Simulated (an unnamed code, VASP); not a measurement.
## One calculation of SnO2, two programs

```xyz
12
Lattice="5.1698 0.0000 0.0000 0.0000 5.1698 0.0000 0.0000 0.0000 5.1698" Properties=species:S:1:pos:R:3 pbc="T T T"
Sn   -0.1500    2.5849    2.5849
Sn    2.4349    2.5849    0.0000
Sn    2.4349    0.0000    2.5849
Sn   -0.1500    0.0000    0.0000
O     1.7530    0.8319    4.3379
O     0.8319    4.3379    1.7530
O     4.3379    1.7530    0.8319
O     3.4168    3.4168    3.4168
O     1.7530    1.7530    1.7530
O     0.8319    3.4168    4.3379
O     4.3379    0.8319    3.4168
O     3.4168    4.3379    0.8319
```

Change from the starting cell: all Sn atoms moved -0.150 Å, as atom 1 along Cartesian [1 0 0].

Alike in both runs: task single point; functional PBE; k mesh 8 × 8 × 8; occupations gaussian, width 0.05 eV; no spin polarisation.

```csv
,VASP,unnamed code
version,VASP 6.6.1,unnamed code
potentials or method,"VASP PAW PBE potentials, release 64 (Sn_d, O)","scalar-relativistic, plane waves, PAW"
plane-wave cutoff (eV),520,420
valence electrons in the cell,104,104
```

VASP gave:

| Property | Result |
| --- | --- |
| gap on the k mesh at the Fermi level (eV) | 0.56 |
| least direct gap on the mesh (eV) | 0.64 |
| pressure (GPa) | 2.9 |
| traceless stress, the component that is largest in VASP (GPa) | 0.68 |
| rms of the force components (eV/Å) | 0.867 |

**Question.** Which values does the unnamed code return?

**Answer.** gap on the k mesh at the Fermi level (eV): 0.57; least direct gap on the mesh (eV): 0.65; pressure (GPa): 2.4; traceless stress, the component that is largest in VASP (GPa): 0.72; rms of the force components (eV/Å): 0.842.

Atom by atom the forces differ by 0.025 eV/Å (rms over components).

Cost of the runs:

- unnamed code: 43 s of wall time on 4 threads of an Intel Xeon at 2.5 GHz (Skylake/Cascade Lake), started by `dft run input.yaml --threads 4 --pin off --max-ram 9216MiB --backend cpu --events-out ev --progress --plain --runs-dir out`.

Each run was timed once on a host shared with other jobs, which can slow it. A run may also have computed things that aren't shown. The unnamed code was a development build. These times show the scale of the cost.
